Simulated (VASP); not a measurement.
Set up this calculation in VASP 6.6.1, as the native input.

```
Task                   : single point
Functional             : PBE
Potentials or basis    : VASP PAW PBE potentials, release 64 (Ca_sv, S)
Cutoff                 : 500 eV
k mesh                 : 12 × 12 × 12
Occupations            : methfessel-paxton, width 0.1 eV
Spin                   : no spin polarisation
Dipole correction      : no
Further INCAR settings : ALGO = Normal; EDIFF = 1e-06; NBANDS = 18
```

The structure of CaS2 lies in POSCAR:

```
CaS2
1.0
    4.1033641895      0.0000000000      0.0000000000
    0.0000000000      4.1033641895      0.0000000000
    0.0000000000      0.0000000000      4.0179866195
Ca S
1 2
Direct
    0.0000000000      0.0000000000      0.5000000000
    0.0000000000      0.5000000000      0.0000000000
    0.5000000000      0.0000000000      0.0000000000
```

These files were run (other wordings do the same):

INCAR

```
SYSTEM = CaS2
PREC = Accurate ; ENCUT = 500
EDIFF = 1E-6 ; ISMEAR = 1
SIGMA = 0.1 ; LREAL = .False.
LASPH = .True. ; NELM = 120
ALGO = Normal ; ISIF = 2
LWAVE = .False. ; LCHARG = .False.
GGA = PE ; NBANDS = 18
GGA_COMPAT = .False.
```

KPOINTS

```
Automatic mesh
0
Gamma
  12 12 12
  0 0 0
```

Potentials or basis: VASP PAW PBE potentials, release 64 (Ca_sv, S).

Run with:

```sh
$ cat potpaw_PBE.64/Ca_sv/POTCAR potpaw_PBE.64/S/POTCAR > POTCAR
$ mpirun -np 1 vasp_std > vasp.out
```

Results of the run:

```json
{"Pressure": "0.1 GPa", "Band gap on the k mesh": "zero (bands 11 and 12 overlap by 3.45 eV)"}
```

Wall time 2.6 min on 1 thread of Intel Xeon 8481C, with other jobs on the host, peak memory 0.33 GiB.
